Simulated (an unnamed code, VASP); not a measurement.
## AlRu in VASP and in the unnamed code

```
CELL_PARAMETERS angstrom
3.06639 0.00000 0.00000
0.00000 3.06639 0.00000
0.00000 0.00000 2.84202
ATOMIC_POSITIONS crystal
Al 0.00000 0.00000 0.00000
Ru 0.50000 0.50000 0.50000
```

Change from the starting cell: strain +0.025 along x and y, -0.050 along z, atoms carried along.

Alike in both runs: task single point; functional PBEsol; k mesh 16 × 16 × 16; occupations gaussian, width 0.15 eV; no spin polarisation.

|  | VASP | unnamed code |
| --- | --- | --- |
| version | VASP 6.6.1 | unnamed code |
| potentials or method | VASP PAW PBE potentials, release 64 (Al, Ru_pv) | scalar-relativistic, plane waves, PAW |
| plane-wave cutoff (eV) | 520 | 420 |
| valence electrons in the cell | 17 | 19 |

VASP gave:

- gap on the k mesh at the Fermi level (eV): none
- pressure (GPa): -2.1
- traceless stress, the component that is largest in VASP (GPa): 9.52

Question: What did the unnamed code give for the same quantities?

Answer: gap on the k mesh at the Fermi level (eV): none; pressure (GPa): -2.2; traceless stress, the component that is largest in VASP (GPa): 9.49.

VASP's potentials were made for PBE, not for PBEsol. A gap of «none» marks a metal or a gap that the smearing closes. VASP's potentials hold 17 valence electrons a cell and the unnamed code's 19, so a difference there can come from the potentials and not from the codes.

Run times:

- unnamed code: 6.6 s of wall time on 1 thread of an Intel Xeon at 2.7 GHz, started by `dft run input.yaml --threads 1 --pin off --max-ram 2560MiB --backend cpu --events-out ev --progress --plain --runs-dir out`.

Each time is that of a single run on a shared host, so it is rough. A run may also have computed things that aren't shown. The unnamed code was a development build.
